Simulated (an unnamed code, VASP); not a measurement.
## Two plane-wave programs on Mg3GeN

```
CELL_PARAMETERS angstrom
4.56357 0.00000 0.00000
-2.28179 3.95217 0.00000
0.00000 0.00000 4.86708
ATOMIC_POSITIONS crystal
Mg 0.50000 0.00000 0.00000
Mg 0.00000 0.50000 0.00000
Mg 0.50000 0.50000 0.00000
Ge 0.00000 0.00000 0.00000
N 0.00000 0.00000 0.50000
```

Alike in both runs: task relaxation of cell and atoms; functional PBE; k mesh 6 × 6 × 4; occupations gaussian, width 0.1 eV; no spin polarisation.

|  | VASP | unnamed code |
| --- | --- | --- |
| version | VASP 6.6.1 | unnamed code |
| potentials or method | VASP PAW PBE potentials, release 64 (Mg_sv, Ge_d, N) | scalar-relativistic, plane waves, PAW |
| plane-wave cutoff (eV) | 840 | 420 |
| valence electrons in the cell | 49 | 49 |

The unnamed code gave:

- gap on the k mesh at the Fermi level, each at its own relaxed structure (eV): none
- relaxed volume (Å³/atom): 23.41
- relaxed length of the cell vector where the two differ most in proportion (Å): 5.963

Problem. Which values does VASP return?

Solution. gap on the k mesh at the Fermi level, each at its own relaxed structure (eV): none; relaxed volume (Å³/atom): 22.97; relaxed length of the cell vector where the two differ most in proportion (Å): 5.894.

A gap of «none» marks a metal or a gap that the smearing closes.

Noted on VASP's run: the volume moved by over 15 %.

Cost of the runs:

- unnamed code: 52 s of wall time on 1 thread of an Arm Neoverse V2, started by `dft run input.yaml --threads 1 --pin off --max-ram 2560MiB --backend cpu --events-out ev --progress --plain --runs-dir out`.

Each run was timed once on a shared host, so it is rough. The unnamed code's time covers its whole relaxation, of 13 steps. The unnamed code was a development build. These times show the scale of the cost.
